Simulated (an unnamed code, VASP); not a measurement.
## ZrS2 in VASP and in the unnamed code

POSCAR

```
ZrS2
1.0
    3.6743990850      0.0000000000      0.0000000000
   -1.8371995425      3.1821229513      0.0000000000
    0.0000000000      0.0000000000      5.9739933996
Zr S
1 2
Direct
    0.0000000000      0.0000000000      0.0000000000
    0.3333333333      0.6666666667      0.2419409647
    0.6666666667      0.3333333333      0.7580590353
```

Contents of INCAR.step1:

```
SYSTEM = ZrS2
  ALGO = Normal
  EDIFF = 1E-5
  ENCUT = 550
  GGA = PE
  GGA_COMPAT = .FALSE.
  ISMEAR = -1
  LASPH = .TRUE.
  LCHARG = .FALSE.
  LMAXMIX = 4
  LREAL = .FALSE.
  LSORBIT = .TRUE.
  LWAVE = .TRUE.
  MAGMOM = 0 0 0 0 0 0 0 0 0
  NBANDS = 37
  NELM = 200
  PREC = Accurate
  SIGMA = 0.02
```

The input INCAR.step2:

```
SYSTEM = ZrS2
  ALGO = Normal
  EDIFF = 1E-6
  ENCUT = 550
  GGA_COMPAT = .FALSE.
  ISIF = 2
  ISMEAR = -1
  ISTART = 1
  LASPH = .TRUE.
  LCHARG = .FALSE.
  LMAXMIX = 4
  LMIXTAU = .TRUE.
  LORBIT = 11
  LORBMOM = .TRUE.
  LREAL = .FALSE.
  LSORBIT = .TRUE.
  LWAVE = .FALSE.
  MAGMOM = 0 0 0 0 0 0 0 0 0
  METAGGA = R2SCAN
  NBANDS = 37
  NELM = 200
  PREC = Accurate
  SIGMA = 0.02
```

File KPOINTS:

```
k-points
0
G
  12 12 4
  0 0 0
```

Input for the unnamed code:

```yaml
crystal:
  lattice:
    - [3.674399085, 0.0, 0.0]
    - [-1.8371995425, 3.1821229513, 0.0]
    - [0.0, 0.0, 5.9739933996]
  atoms:
    - { symbol: Zr, position: [0.0, 0.0, 0.0] }
    - { symbol: S, position: [0.3333333333, 0.6666666667, 0.2419409647] }
    - { symbol: S, position: [0.6666666667, 0.3333333333, 0.7580590353] }
kpoints:
  mp_grid: { grid: [12, 12, 4] }
  band_path:
    path:
      - [0.0, 0.0, 0.0]
      - [0.5, 0.0, 0.0]
      - [0.3333333333, 0.3333333333, 0.0]
      - [0.0, 0.0, 0.5]
      - [0.5, 0.0, 0.5]
      - [0.3333333333, 0.3333333333, 0.5]
      - [-0.119792, 0.057292, 0.0]
      - [0.0, 0.5, 0.5]
    npoints: 1
hamiltonian:
  xc: r2scan
scf:
  occupations: { method: fermi_dirac, width: 0.02 }
  n_extra_bands: 8
magnetization:
  noncollinear: true
  spin_orbit: true
output:
  forces: true
  stress: true
  eigenvalues: true
  write_density: true
  write_potential: true
  elf: true
  volumetric_format: npy
```

Change from the starting cell: uniaxial_z strain +2.0%.

Alike in both runs: task single point; functional r2SCAN; k mesh 12 × 12 × 4; occupations fermi-dirac, width 0.02 eV; non-collinear spin, spin-orbit coupling.

```csv
,VASP,unnamed code
version,VASP 6.6.1,unnamed code
potentials or method,"VASP PAW PBE potentials, release 64 (Zr_sv, S)","plane waves, PAW"
plane-wave cutoff (eV),550,500
valence electrons in the cell,24,24
```

The unnamed code gave:

| Property | Result |
| --- | --- |
| pressure (GPa) | 0.6 |
| traceless stress, the component that is largest in VASP (GPa) | -0.29 |
| rms of the force components (eV/Å) | 0.019 |

Question: Which values does VASP return?

Answer: Pressure (GPa): 0.5; traceless stress, the component that is largest in VASP (GPa): -0.28; rms of the force components (eV/Å): 0.017.

VASP's potentials were made for PBE, not for r2SCAN. Atom by atom the forces differ by 0.001 eV/Å (rms over components).

Cost of the runs:

|  | VASP | unnamed code |
| --- | --- | --- |
| wall time | not given | 24 s |
| run on | 1 core | 2 threads |
| processor | virtual AMD Turin | AMD EPYC 7R13 (Zen 3) |
| GPUs | none | 1 NVIDIA H100 GPU |
| launch command | `mpirun -np 1 vasp_ncl > vasp.out` | not recorded |

Each run was timed once on a host shared with other jobs, which can slow it. A run may also have computed things that aren't shown. The unnamed code was a development build.
